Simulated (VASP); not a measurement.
# FeO (P1) in VASP: relaxation of the atoms with PBE+U

Aim: the relaxation of the atoms of FeO with PBE+U.

Program: VASP 6.6.1. These are calculated values, not measurements. Logs are shortened: lines on timing, memory, paths and dates and some standing lists are left out, and cuts for length are marked.

## (1) The cell of the first run

The typed cell holds 4 atoms: a = 5.347 Å, b = 5.347 Å, c = 5.347 Å, α = 33.56°, β = 33.56°, γ = 33.56°.

## (2) Relaxation of the atoms, PBE+U, collinear spin, antiferromagnetic start

INCAR reads:

```
SYSTEM = FeO
PREC     = Accurate       ! precision mode
ENCUT    = 520            ! plane-wave cutoff, eV
EDIFF    = 1E-7           ! SCF threshold, eV
ISMEAR   = -1             ! smearing method
SIGMA    = 0.1            ! smearing width, eV
LREAL    = .FALSE.        ! projectors in reciprocal space
LASPH    = .TRUE.         ! aspherical terms in the spheres
NELM     = 200            ! most SCF steps
ALGO     = Normal         ! electronic algorithm
ISIF     = 2              ! what is computed and relaxed
LWAVE    = .FALSE.        ! write WAVECAR
LCHARG   = .FALSE.        ! write CHGCAR
ISPIN    = 2              ! spin polarisation
MAGMOM   = 3.7 -3.7 0 0   ! initial moments
LORBIT   = 11             ! projections on sites
LMAXMIX  = 4              ! l up to which the mixer works
LDAU     = .TRUE.         ! DFT+U
LDAUTYPE = 2            
LDAUL    = 2 -1           ! shell
LDAUU    = 4 0            ! U, eV
LDAUJ    = 0 0          
LDAUPRINT= 1            
GGA      = PE             ! functional
IBRION   = 2              ! ionic algorithm
NSW      = 50             ! ionic steps
EDIFFG   = -0.01          ! ionic threshold
GGA_COMPAT= .FALSE.      
NELMIN   = 4
```

KPOINTS reads:

```
Automatic mesh
0
G
  3 3 3
  0 0 0
```

POSCAR reads:

```
FeO
1.0
    4.3660000000      2.1830000000      2.1830000000
    2.1830000000      4.3660000000      2.1830000000
    2.1830000000      2.1830000000      4.3660000000
Fe O
2 2
Direct
    0.0130000000      0.0070000000      0.0050000000
    0.5130000000      0.5070000000      0.5050000000
    0.2611000000      0.2579000000      0.2557000000
    0.7629000000      0.7575000000      0.7531000000
```

Potentials or basis: VASP PAW PBE potentials, release 64 (Fe, O).

Run with:

```console
> cat potpaw_PBE.64/Fe/POTCAR potpaw_PBE.64/O/POTCAR > POTCAR
> mpirun -np 1 vasp_std > vasp.out
```

OUTCAR:

```text
SYSTEM = FeO
   PREC = Accurate
   ENCUT = 520
   EDIFF = 1E-7
   ISMEAR = -1
   LREAL = .FALSE.
   LASPH = .TRUE.
   NELM = 200
   ISIF = 2
   ISPIN = 2
   LORBIT = 11
   GGA = PE
   IBRION = 2
   NSW = 50
   EDIFFG = -0.01
   NELMIN = 4

 ion  position               nearest neighbor table
   1  0.013  0.007  0.005-   4 2.18   4 2.18   4 2.18   3 2.18   3 2.18   3 2.19   2 3.09   2 3.09
                             2 3.09   2 3.09   2 3.09   2 3.09
   2  0.513  0.507  0.505-   3 2.18   3 2.18   3 2.18   4 2.19   4 2.19   4 2.19   1 3.09   1 3.09
                             1 3.09   1 3.09   1 3.09   1 3.09
   3  0.261  0.258  0.256-   2 2.18   1 2.18   1 2.18   2 2.18   2 2.18   1 2.19
   4  0.763  0.758  0.753-   1 2.18   1 2.18   1 2.18   2 2.19   2 2.19   2 2.19

  LATTYP: Found a trigonal (rhomboedric) cell.
 ALAT       =     5.3472361085
 COS(alpha) =     0.8333333333

  Lattice vectors:

 A1 = (   4.3660000000,   2.1830000000,   2.1830000000)
 A2 = (   2.1830000000,   4.3660000000,   2.1830000000)
 A3 = (   2.1830000000,   2.1830000000,   4.3660000000)

Analysis of symmetry for initial positions (statically):
=====================================================================
 Subroutine PRICEL returns:
 Original cell was already a primitive cell.

 Routine SETGRP: Setting up the symmetry group for a
 trigonal (rhombohedral) supercell.

 Subroutine GETGRP returns: Found  1 space group operations
 (whereof  1 operations were pure point group operations)
 out of a pool of 12 trial point group operations.

The static configuration has the point symmetry C_1 .

Analysis of symmetry for dynamics (positions and initial velocities):
=====================================================================
 Subroutine PRICEL returns:
 Original cell was already a primitive cell.

 Routine SETGRP: Setting up the symmetry group for a
 trigonal (rhombohedral) supercell.

 Subroutine GETGRP returns: Found  1 space group operations
 (whereof  1 operations were pure point group operations)
 out of a pool of 12 trial point group operations.

The dynamic configuration has the point symmetry C_1 .

Analysis of structural, dynamic, and magnetic symmetry:
=====================================================================
 Subroutine PRICEL returns:
 Original cell was already a primitive cell.

 Routine SETGRP: Setting up the symmetry group for a
 trigonal (rhombohedral) supercell.

 Subroutine GETGRP returns: Found  1 space group operations
 (whereof  1 operations were pure point group operations)
 out of a pool of 12 trial point group operations.

The overall configuration has the point symmetry C_1 .

 Subroutine INISYM returns: Found  1 space group operations
 (whereof  1 operations are pure point group operations),
 and found     1 'primitive' translations

----------------------------------------------------------------------------------------

                                     Primitive cell

  volume of cell :      41.6122

  direct lattice vectors                    reciprocal lattice vectors
     4.366000000  2.183000000  2.183000000     0.343563903 -0.114521301 -0.114521301
     2.183000000  4.366000000  2.183000000    -0.114521301  0.343563903 -0.114521301
     2.183000000  2.183000000  4.366000000    -0.114521301 -0.114521301  0.343563903

  length of vectors
     5.347236108  5.347236108  5.347236108     0.379824186  0.379824186  0.379824186

  position of ions in fractional coordinates (direct lattice)
     0.013000000  0.007000000  0.005000000
     0.513000000  0.507000000  0.505000000
     0.261100000  0.257900000  0.255700000
     0.762900000  0.757500000  0.753100000

  ion indices of the primitive-cell ions
   primitive index   ion index
                 1           1
                 2           2
                 3           3
                 4           4

----------------------------------------------------------------------------------------

 KPOINTS: Automatic mesh

Automatic generation of k-mesh.
 Grid dimensions read from file:
 generate k-points for:    3    3    3

 Generating k-lattice:

[... 97 lines left out ...]

 Free energy of the ion-electron system (eV)
  ---------------------------------------------------
  ext. energy  EPLUGINS =         0.00000000
  ---------------------------------------------------
  free energy    TOTEN  =       -26.07030900 eV

  energy without entropy =      -25.98760296  energy(sigma->0) =      -26.02895598

------------------------ aborting loop because EDIFF is reached ----------------------------------------

  FORCE on cell =-STRESS in cart. coord.  units (eV):
  Direction    XX          YY          ZZ          XY          YZ          ZX
  --------------------------------------------------------------------------------------
  -------------------------------------------------------------------------------------
  Total       -1.0575738     -1.0579259     -1.0577261      0.3444979      0.3439714      0.3428537
  in kB      -40.7192788    -40.7328345    -40.7251422     13.2640458     13.2437739     13.2007369
  external PRESSURE =     -40.7257518 kB  Pullay stress =       0.0000000 kB
[... 209 lines left out ...]
  FREE ENERGIE OF THE ION-ELECTRON SYSTEM (eV)
  ---------------------------------------------------
  free  energy   TOTEN  =       -26.0705455348 eV

  energy  without entropy=      -25.9878272826  energy(sigma->0) =      -26.02918641

atom =   1  type =  1  l = 2

 onsite density matrix

spin component  1

  0.9658  0.0008 -0.0009  0.0008 -0.0000
  0.0008  0.9658  0.0005  0.0008 -0.0008
 -0.0009  0.0005  1.0049  0.0005  0.0000
  0.0008  0.0008  0.0005  0.9658  0.0008
 -0.0000 -0.0008  0.0000  0.0008  1.0047

spin component  2

  0.3098 -0.1325 -0.0855 -0.1327  0.0001
 -0.1325  0.3097  0.0430 -0.1325 -0.0749
 -0.0855  0.0430  0.1396  0.0426 -0.0000
 -0.1327 -0.1325  0.0426  0.3098  0.0747
  0.0001 -0.0749 -0.0000  0.0747  0.1398

 occupancies and eigenvectors

  o =  0.0446  v =  0.0000  0.0000  0.0000  0.0000  0.0000  0.5774  0.5773 -0.0003  0.5773  0.0002      0.0000  0.0000  0.0000  0.0000  0.0000  0.0000  0.0000  0.0000  0.0000  0.0000
  o =  0.1065  v =  0.0000  0.0000  0.0000  0.0000  0.0000 -0.0568  0.2350 -0.2210 -0.1786  0.9278      0.0000  0.0000  0.0000  0.0000  0.0000  0.0000  0.0000  0.0000  0.0000  0.0000
  o =  0.1069  v =  0.0000  0.0000  0.0000  0.0000  0.0000 -0.2367  0.0695 -0.9286  0.1669 -0.2212      0.0000  0.0000  0.0000  0.0000  0.0000  0.0000  0.0000  0.0000  0.0000  0.0000
  o =  0.4751  v =  0.0000  0.0000  0.0000  0.0000  0.0000 -0.7792  0.3776  0.2979  0.4018  0.0049      0.0000  0.0000  0.0000  0.0000  0.0000  0.0000  0.0000  0.0000  0.0000  0.0000
  o =  0.4755  v =  0.0000  0.0000  0.0000  0.0000  0.0000  0.0137 -0.6812 -0.0060  0.6674  0.3004      0.0000  0.0000  0.0000  0.0000  0.0000  0.0000  0.0000  0.0000  0.0000  0.0000
  o =  0.9650  v = -0.8162  0.3338 -0.0278  0.4708 -0.0029  0.0000  0.0000  0.0000  0.0000  0.0000      0.0000  0.0000  0.0000  0.0000  0.0000  0.0000  0.0000  0.0000  0.0000  0.0000
  o =  0.9650  v =  0.0820 -0.7401  0.0024  0.6669 -0.0270  0.0000  0.0000  0.0000  0.0000  0.0000      0.0000  0.0000  0.0000  0.0000  0.0000  0.0000  0.0000  0.0000  0.0000  0.0000
  o =  0.9674  v =  0.5715  0.5833 -0.0005  0.5771  0.0003  0.0000  0.0000  0.0000  0.0000  0.0000      0.0000  0.0000  0.0000  0.0000  0.0000  0.0000  0.0000  0.0000  0.0000  0.0000
  o =  1.0048  v =  0.0057 -0.0215 -0.2649  0.0153  0.9639  0.0000  0.0000  0.0000  0.0000  0.0000      0.0000  0.0000  0.0000  0.0000  0.0000  0.0000  0.0000  0.0000  0.0000  0.0000
  o =  1.0049  v = -0.0219  0.0059  0.9639  0.0164  0.2649  0.0000  0.0000  0.0000  0.0000  0.0000      0.0000  0.0000  0.0000  0.0000  0.0000  0.0000  0.0000  0.0000  0.0000  0.0000

atom =   2  type =  1  l = 2

 onsite density matrix

spin component  1

  0.3099 -0.1327 -0.0862 -0.1325 -0.0003
 -0.1327  0.3100  0.0429 -0.1330 -0.0740
 -0.0862  0.0429  0.1396  0.0432  0.0001
 -0.1325 -0.1330  0.0432  0.3100  0.0743
 -0.0003 -0.0740  0.0001  0.0743  0.1395

spin component  2

  0.9658  0.0008 -0.0009  0.0008  0.0000
  0.0008  0.9658  0.0004  0.0008 -0.0008
 -0.0009  0.0004  1.0047  0.0004 -0.0000
  0.0008  0.0008  0.0004  0.9658  0.0008
  0.0000 -0.0008 -0.0000  0.0008  1.0048

 occupancies and eigenvectors

  o =  0.0445  v =  0.5771  0.5776  0.0003  0.5773 -0.0001  0.0000  0.0000  0.0000  0.0000  0.0000      0.0000  0.0000  0.0000  0.0000  0.0000  0.0000  0.0000  0.0000  0.0000  0.0000
  o =  0.1064  v = -0.2336  0.0535 -0.9102  0.1804 -0.2857  0.0000  0.0000  0.0000  0.0000  0.0000      0.0000  0.0000  0.0000  0.0000  0.0000  0.0000  0.0000  0.0000  0.0000  0.0000
  o =  0.1068  v = -0.0725  0.2371 -0.2860 -0.1644  0.9109  0.0000  0.0000  0.0000  0.0000  0.0000      0.0000  0.0000  0.0000  0.0000  0.0000  0.0000  0.0000  0.0000  0.0000  0.0000
  o =  0.4755  v = -0.7145  0.6266  0.2745  0.0871 -0.1180  0.0000  0.0000  0.0000  0.0000  0.0000      0.0000  0.0000  0.0000  0.0000  0.0000  0.0000  0.0000  0.0000  0.0000  0.0000
  o =  0.4757  v = -0.3108 -0.4633  0.1202  0.7743  0.2733  0.0000  0.0000  0.0000  0.0000  0.0000      0.0000  0.0000  0.0000  0.0000  0.0000  0.0000  0.0000  0.0000  0.0000  0.0000
  o =  0.9650  v =  0.0000  0.0000  0.0000  0.0000  0.0000 -0.4644  0.8175 -0.0158 -0.3395  0.0231      0.0000  0.0000  0.0000  0.0000  0.0000  0.0000  0.0000  0.0000  0.0000  0.0000
  o =  0.9650  v =  0.0000  0.0000  0.0000  0.0000  0.0000 -0.6659 -0.0700 -0.0221  0.7422 -0.0159      0.0000  0.0000  0.0000  0.0000  0.0000  0.0000  0.0000  0.0000  0.0000  0.0000
  o =  0.9674  v =  0.0000  0.0000  0.0000  0.0000  0.0000  0.5834  0.5713  0.0006  0.5773 -0.0003      0.0000  0.0000  0.0000  0.0000  0.0000  0.0000  0.0000  0.0000  0.0000  0.0000
  o =  1.0047  v =  0.0000  0.0000  0.0000  0.0000  0.0000 -0.0216  0.0054  0.9642  0.0156  0.2636      0.0000  0.0000  0.0000  0.0000  0.0000  0.0000  0.0000  0.0000  0.0000  0.0000
  o =  1.0048  v =  0.0000  0.0000  0.0000  0.0000  0.0000  0.0062 -0.0221 -0.2636  0.0164  0.9642      0.0000  0.0000  0.0000  0.0000  0.0000  0.0000  0.0000  0.0000  0.0000  0.0000

--------------------------------------- Ionic step        7  -------------------------------------------

 number of electron      28.0000003 magnetization       0.0007827

 Free energy of the ion-electron system (eV)
  ---------------------------------------------------
  ext. energy  EPLUGINS =         0.00000000
  ---------------------------------------------------
  free energy    TOTEN  =       -26.07055617 eV

  energy without entropy =      -25.98783802  energy(sigma->0) =      -26.02919710

 E-fermi :   5.9313     XC(G=0): -11.9076

 val. band max:        5.5967298686   @ k =   0.0000   0.0000   0.0000
 cond. band min:       6.0305123395   @ k =   0.0000  -0.3333   0.3333
 fundamental gap:      0.4337824709
 Fermi energy:         5.9312721595

 spin component 1

 k-point     1 :       0.0000    0.0000    0.0000
  band No.  band energies     occupation
      1     -14.2652      1.00000
      2     -13.1710      1.00000
      3      -2.5013      1.00000
      4      -1.0617      1.00000
      5      -1.0595      1.00000
      6       0.7146      1.00000
[... 270 lines left out ...]
      4      -1.3956      1.00000
      5      -0.8901      1.00000
      6      -0.5408      1.00000
[... 10 lines left out ...]
     17       8.1703      0.00000
     18       8.9176      0.00000
 Fermi energy:         5.9312721595

 spin component 2

 k-point     1 :       0.0000    0.0000    0.0000
  band No.  band energies     occupation
      1     -14.2650      1.00000
      2     -13.1708      1.00000
      3      -2.5004      1.00000
      4      -1.0593      1.00000
      5      -1.0570      1.00000
      6       0.7172      1.00000
[... 314 lines left out ...]
  FREE ENERGIE OF THE ION-ELECTRON SYSTEM (eV)
  ---------------------------------------------------
  free  energy   TOTEN  =       -26.0705561691 eV

  energy  without entropy=      -25.9878380234  energy(sigma->0) =      -26.02919710

 reached required accuracy - stopping structural energy minimisation

 total charge

# of ion       s       p       d       tot
------------------------------------------
    1        0.279   0.336   6.094   6.710
    2        0.279   0.336   6.094   6.710
    3        1.555   3.435   0.000   4.990
    4        1.555   3.435   0.000   4.990
--------------------------------------------------
tot          3.668   7.543  12.188  23.399

 magnetization (x)

# of ion       s       p       d       tot
------------------------------------------
    1        0.011   0.009   3.694   3.714
    2       -0.011  -0.009  -3.693  -3.713
    3        0.000   0.000   0.000   0.000
    4        0.000  -0.000   0.000  -0.000
--------------------------------------------------
tot          0.000   0.000   0.000   0.001
```

Wall time 8.5 min (1 thread of Oxide Virtual Turin-like, shared host); peak memory 0.25 GiB.

What came out:

- Free energy: -26.0706 eV
- Energy gained by relaxing: 0.1 meV/atom
- Ionic steps: 7
- Pressure after relaxing: -4.1 GPa
- Largest force after relaxing: 0.006 eV/Å
- Band gap on the k mesh: zero (filled and empty bands overlap)
- Net moment: 0.00 μB per cell
- Site moments: Fe +3.71, -3.71; O +0.00, -0.00 μB
- Valence electrons inside the program's atomic spheres: Fe 6.71; O 4.99

Forces in eV/Å, atoms in the order of the input:
```
Fe   0.002  0.001  0.002
Fe   0.002  0.001  0.002
O    0.001 -0.002 -0.006
O   -0.005  0.000  0.003
```

Stress tensor (GPa, compression positive):
```
-4.08  1.33  1.32
 1.33 -4.08  1.32
 1.32  1.32 -4.08
```

Step by step:
```tsv
step	energy change (eV)	largest force (eV/Å)	pressure (GPa)
1	0.0000	0.0489	-4.07
2	-0.0002	0.0280	-4.08
3	-0.0002	0.0105	-4.08
4	-0.0002	0.0113	-4.08
5	-0.0002	0.0112	-4.08
6	-0.0002	0.0108	-4.08
7	-0.0002	0.0064	-4.08
```

Final structure:
```
Fe O
1.0
     4.36600    2.18300    2.18300
     2.18300    4.36600    2.18300
     2.18300    2.18300    4.36600
Fe O
2 2
Cartesian
  0.0807 0.0696 0.0637
  4.4467 4.4355 4.4297
  2.2632 2.2529 2.2481
  6.6309 6.6186 6.6120
```

Eigenvalues of the final occupation matrices:
```csv
site,spin,trace,eigenvalues
site 1 d,1,4.91,0.96 0.96 0.97 1.00 1.00
site 1 d,2,1.21,0.04 0.11 0.11 0.48 0.48
site 2 d,1,1.21,0.04 0.11 0.11 0.48 0.48
site 2 d,2,4.91,0.96 0.96 0.97 1.00 1.00
```

Caveat: the k points lie up to 0.80 Å⁻¹ apart. The state reached can hang on the start; a lower one may exist.

The gap in the log of VASP goes by the Fermi energy; the results here count the filled bands.